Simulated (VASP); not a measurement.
Write the native input for VASP 6.6.1 that does the following.

| Quantity | Value |
| --- | --- |
| Task | single point |
| Functional | PBE |
| Potentials or basis | VASP PAW PBE potentials, release 64 (Ta_pv, F) |
| Cutoff | 600 eV |
| k mesh | 6 × 6 × 5 |
| Occupations | gaussian, width 0.2 eV |
| Spin | no spin polarisation |
| Dipole correction | no |
| Further INCAR settings | ALGO = Normal; EDIFF = 1e-06; NBANDS = 26 |

The structure of TaF lies in POSCAR:

```
TaF
1.0
    3.7002807444      0.0000000000      0.0000000000
   -1.8501403722      3.2045371258      0.0000000000
    0.0000000000      0.0000000000      5.3103748830
Ta F
2 2
Direct
    0.6666666667      0.3333333333      0.7500000000
    0.3333333333      0.6666666667      0.2500000000
    0.6666666667      0.3333333333      0.2500000000
    0.3333333333      0.6666666667      0.7500000000
```

The cell was generated, and may not be a known phase.

These files were run (other wordings do the same):

INCAR

```
SYSTEM = TaF
  PREC = Accurate
  ENCUT = 600
  EDIFF = 1E-6
  ISMEAR = 0
  SIGMA = 0.2
  LREAL = .False.
  LASPH = .True.
  NELM = 120
  ALGO = Normal
  ISIF = 2
  LWAVE = .False.
  LCHARG = .False.
  GGA = PE
  NBANDS = 26
  GGA_COMPAT = .False.
```

KPOINTS

```
regular mesh
0
Gamma
  6 6 5
  0 0 0
```

Potentials or basis: VASP PAW PBE potentials, release 64 (Ta_pv, F).

Command:

```console
$ cat potpaw_PBE.64/Ta_pv/POTCAR potpaw_PBE.64/F/POTCAR > POTCAR
$ mpirun -np 1 vasp_std > vasp.out
```

It gave:

```yaml
Pressure: 0.0 GPa
Band_gap_on_the_k_mesh: zero (bands 18 and 19 overlap by 0.73 eV)
```

Caveat: spin-orbit coupling is left out, which moves the levels of the heavy elements.

Run time: 41 s on 1 thread of Intel Xeon 8481C (shared host), peak memory 0.2 GiB.
